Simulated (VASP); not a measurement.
Write the native input for VASP 6.6.1 that does the following.

- Task: single point
- Functional: r2SCAN50
- Potentials or basis: VASP PAW PBE potentials, release 64 (H, La)
- Cutoff: 520 eV
- k mesh: 6 × 6 × 6
- Occupations: gaussian, width 0.05 eV
- Spin: no spin polarisation
- Dipole correction: no
- Exchange at q = 0: truncated
- Grid for exact exchange (PRECFOCK): Normal
- Further INCAR settings: ALGO = Normal; EDIFF = 1e-06; NBANDS = 15
- Share of exact exchange: 0.5

The system is LaH3.

```
H La
1.0
    -1.95671    1.95671    2.81216
     1.95671   -1.95671    2.81216
     1.95671    1.95671   -2.81216
H La
3 1
Direct
  0.75000 0.25000 0.50000
  0.25000 0.75000 0.50000
  0.50000 0.50000 0.00000
  0.00000 0.00000 0.00000
```

These files were run (other wordings do the same):

POSCAR

```
LaH3
1.0
   -1.9567115068      1.9567115068      2.8121605189
    1.9567115068     -1.9567115068      2.8121605189
    1.9567115068      1.9567115068     -2.8121605189
H La
3 1
Direct
    0.7500000000      0.2500000000      0.5000000000
    0.2500000000      0.7500000000      0.5000000000
    0.5000000000      0.5000000000      0.0000000000
    0.0000000000      0.0000000000      0.0000000000
```

INCAR.step1

```
  ALGO = Normal
  EDIFF = 1E-5
  ENCUT = 520
  GGA = PE
  ISIF = 2
  ISMEAR = 0
  LASPH = T
  LREAL = F
  LWAVE = T
  NBANDS = 15
  NELM = 100
  PREC = Accurate
  SIGMA = 0.05
```

INCAR.step2

```
  AEXX = 0.5
  ALGO = Normal
  EDIFF = 1E-6
  ENCUT = 520
  HFRCUT = -1
  ISIF = 2
  ISMEAR = 0
  ISTART = 1
  LASPH = T
  LCHARG = T
  LELF = T
  LHFCALC = T
  LMIXTAU = T
  LREAL = F
  LVHAR = T
  LWAVE = F
  METAGGA = R2SCAN
  NBANDS = 15
  NELM = 100
  PREC = Accurate
  PRECFOCK = Normal
  SIGMA = 0.05
```

KPOINTS

```
k-points
0
Gamma
  6 6 6
```

Potentials or basis: VASP PAW PBE potentials, release 64 (H, La).

Launch:

```console
$ cat potpaw_PBE.64/H/POTCAR potpaw_PBE.64/La/POTCAR > POTCAR
$ cp INCAR.step1 INCAR
$ mpirun -np 1 vasp_std > vasp.out
$ cp INCAR.step2 INCAR
$ mpirun -np 1 vasp_std > vasp.out
```

Results of the run:

```yaml
Pressure: -0.4 GPa
Band_gap_on_the_k_mesh: 2.32 eV (least direct gap 2.54 eV)
```

Caveat: the PAW data sets were made with another functional, which shifts forces and pressure a little; spin-orbit coupling is left out, which moves the levels of the heavy elements.

It took 35 min on 1 thread of Intel(R) Xeon(R) 6975P-C (Granite Rapids), on a shared host, peak memory 0.21 GiB.
